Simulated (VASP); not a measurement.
A run of VASP 6.6.1 is set up as follows.

The input INCAR:

```
SYSTEM = Si2Bi2Se
  PREC = Accurate
  ENCUT = 500
  EDIFF = 1E-6
  ISMEAR = 0
  SIGMA = 0.15
  LREAL = .False.
  LASPH = .True.
  NELM = 120
  ALGO = Normal
  ISIF = 2
  LWAVE = .False.
  LCHARG = .False.
  GGA = PE
  NBANDS = 30
  GGA_COMPAT = .False.
```

KPOINTS

```
regular mesh
0
Gamma
  4 4 2
  0 0 0
```

File POSCAR:

```
Si2Bi2Se
1.0
    4.2396131344      0.0000000000      0.0000000000
   -2.1198065672      3.6716126766      0.0000000000
    0.0000000000      0.0000000000      9.1835051387
Si Bi Se
2 2 1
Direct
    0.0000000000      0.0000000000      0.1234507916
    0.0000000000      0.0000000000      0.8765492084
    0.6666666667      0.3333333333      0.7248705694
    0.3333333333      0.6666666667      0.2751294306
    0.0000000000      0.0000000000      0.5000000000
```

Potentials or basis: VASP PAW PBE potentials, release 64 (Si, Bi_d, Se).

Command:

```bash
$ cat potpaw_PBE.64/Si/POTCAR potpaw_PBE.64/Bi_d/POTCAR potpaw_PBE.64/Se/POTCAR > POTCAR
$ mpirun -np 1 vasp_std > vasp.out
```

Question: Estimate the pressure.

Answer: 0.3 GPa.

Question: Predict the largest force.

Answer: 0.046 eV/Å.

Question: What does it give for the band gap on the k mesh?

Answer: Zero (bands 22 and 23 overlap by 1.39 eV).

Forces on the atoms (eV/Å):
```
Si   0.000  0.000 -0.031
Si   0.000  0.000  0.031
Bi   0.000  0.000  0.046
Bi   0.000  0.000 -0.046
Se   0.000  0.000  0.000
```

Caveat: the k points lie up to 0.43 Å⁻¹ apart, too coarse for converged energies and pressures of a metal; spin-orbit coupling is left out, which moves the levels of the heavy elements.

Run time: the PBE single point behind this (5 atoms in its input) took 32 s (wall time) on one MPI rank of Intel Xeon (Emerald Rapids). The host was shared with other jobs.
